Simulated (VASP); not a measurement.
**GaPH2: single point with PBE+D3(BJ)**

System: GaPH2, a slab with vacuum.

```
Ga P H
1.0
     3.87800    0.00000    0.00000
    -1.93900    3.35845    0.00000
     0.00000    0.00000   32.00000
Ga P H
1 1 2
Direct
  0.33333 0.66667 0.51313
  0.66667 0.33333 0.48677
  0.33333 0.66667 0.56557
  0.66667 0.33333 0.43888
```

```
Program             : VASP 6.6.1
Task                : single point
Functional          : PBE
Dispersion          : D3(BJ)
Potentials or basis : VASP PAW PBE potentials, release 64 (Ga_d, P, H)
Cutoff              : 400 eV
k mesh              : 9 × 9 × 1
Occupations         : gaussian, width 0.02 eV
Spin                : no spin polarisation
```

```json
{
 "Largest force": "1.734 eV/Å",
 "Band gap on the k mesh": "2.54 eV",
 "Dispersion energy per atom": "-0.088 eV"
}
```

Forces in eV/Å, atoms in the order of the input:
```
Ga   0.000  0.000  0.794
P    0.000  0.000 -1.199
H    0.000  0.000 -1.328
H    0.000  0.000  1.734
```

Levels at points of the mesh, in eV from the valence-band top:
```csv
k point,band 8,band 9,band 10,band 11,band 12,band 13
"(0.00, 0.00, 0.00)",-2.08,0.00,0.00,2.54,3.32,4.60
```

It used 170 s of CPU time on 1 thread of Intel Xeon 8481C (shared host).
